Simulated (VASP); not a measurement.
A run of VASP 6.6.1 is set up as follows.

Contents of INCAR:

```
SYSTEM = InP
PREC     = Accurate       ! precision mode
ENCUT    = 520            ! plane-wave cutoff, eV
EDIFF    = 1E-6           ! SCF threshold, eV
ISMEAR   = -1             ! smearing method
SIGMA    = 0.02           ! smearing width, eV
LREAL    = .FALSE.        ! projectors in reciprocal space
LASPH    = .TRUE.         ! aspherical terms in the spheres
NELM     = 100            ! most SCF steps
ALGO     = Normal         ! electronic algorithm
ISIF     = 2              ! what is computed and relaxed
LWAVE    = .FALSE.        ! write WAVECAR
LCHARG   = .FALSE.        ! write CHGCAR
LDIPOL   = .TRUE.       
IDIPOL   = 3            
DIPOL    = 0.5 0.5 0.500
GGA      = PE             ! functional
IBRION   = 2              ! ionic algorithm
NSW      = 60             ! ionic steps
EDIFFG   = -0.01          ! ionic threshold
KPAR     = 2
```

KPOINTS

```
regular mesh
0
G
  6 5 1
  0 0 0
```

The input POSCAR:

```
InP
1.0
    4.2139839818      0.0000000000      0.0000000000
    0.0000000000      5.9594732987      0.0000000000
    0.0000000000      0.0000000000     20.2140000000
In P
3 3
Direct
    0.2500000000      0.1250000000      0.3957657074
    0.7500000000      0.6250000000      0.5000000000
    0.2500000000      0.1250000000      0.6042342926
    0.7500000000      0.8750000000      0.3957657074
    0.2500000000      0.3750000000      0.5000000000
    0.7500000000      0.8750000000      0.6042342926
```

Potentials or basis: VASP PAW PBE potentials, release 64 (In_d, P).

Launch:

```bash
$ cat potpaw_PBE.64/In_d/POTCAR potpaw_PBE.64/P/POTCAR > POTCAR
$ mpirun -np 2 vasp_std > vasp.out
```

Q: Predict the energy gained by relaxing.

A: 180.1 meV/atom.

Q: What does it give for the band gap on the k mesh?

A: 0.73 eV (least direct gap 1.15 eV).

Step by step:
| step | energy change (eV) | largest force (eV/Å) | pressure (GPa) |
| --- | --- | --- | --- |
| 1 | 0.0000 | 1.3544 | -0.41 |
| 2 | -0.3277 | 1.1412 | -0.39 |
| 3 | -0.6800 | 0.9375 | -0.27 |
| 4 | -0.7197 | 1.1175 | -0.20 |
| 5 | -0.9740 | 0.5788 | -0.50 |
| 6 | -1.0225 | 0.4493 | -0.68 |
| 7 | -1.0554 | 0.2767 | -0.62 |
| 8 | -1.0724 | 0.1612 | -0.52 |
| 9 | -1.0773 | 0.1039 | -0.47 |
| 10 | -1.0780 | 0.1099 | -0.44 |
| 11 | -1.0804 | 0.0241 | -0.40 |
| 12 | -1.0805 | 0.0235 | -0.39 |
| 13 | -1.0806 | 0.0097 | -0.37 |

Caveat: semilocal functionals underestimate gaps, and a narrow one can read as zero; spin-orbit coupling is left out, which moves the levels of the heavy elements.

The PBE relaxation behind this (6 atoms in its input) took 12 min on 2 MPI ranks of Intel Xeon 6975P-C (Granite Rapids). The host was shared with other jobs.
